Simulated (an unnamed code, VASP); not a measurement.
Two plane-wave programs on Na

```
Na
1.0
     3.13199   -1.83097   -0.04079
     3.13199    1.83097   -0.04079
    -2.24997    0.00000    8.92878
Na
3
Direct
  0.00000 0.00000 0.00000
  0.22673 0.22673 0.66667
  0.77327 0.77327 0.33333
```

Alike in both runs: functional PBE; dispersion D3(BJ); k mesh 14 × 14 × 6; occupations gaussian, width 0.1 eV; no spin polarisation.

The unnamed code relaxed the structure, and its values are those at the end. VASP's run is a single point on that final structure, the one shown.

|  | VASP | unnamed code |
| --- | --- | --- |
| version | VASP 6.6.1 | unnamed code |
| potentials or method | VASP PAW PBE potentials, release 64 (Na_pv) | scalar-relativistic, plane waves, PAW |
| plane-wave cutoff (eV) | 520 | 420 |
| valence electrons in the cell | 21 | 27 |

|  | VASP | unnamed code | unnamed code less VASP |
| --- | --- | --- | --- |
| gap on the k mesh at the Fermi level (eV) | none | none | - |
| pressure (GPa) | 0.0 | 0.0 | +0.02 |

A gap of «none» marks a metal or a gap that the smearing closes. VASP's potentials hold 21 valence electrons a cell and the unnamed code's 27, so a difference there can come from the potentials and not from the codes.
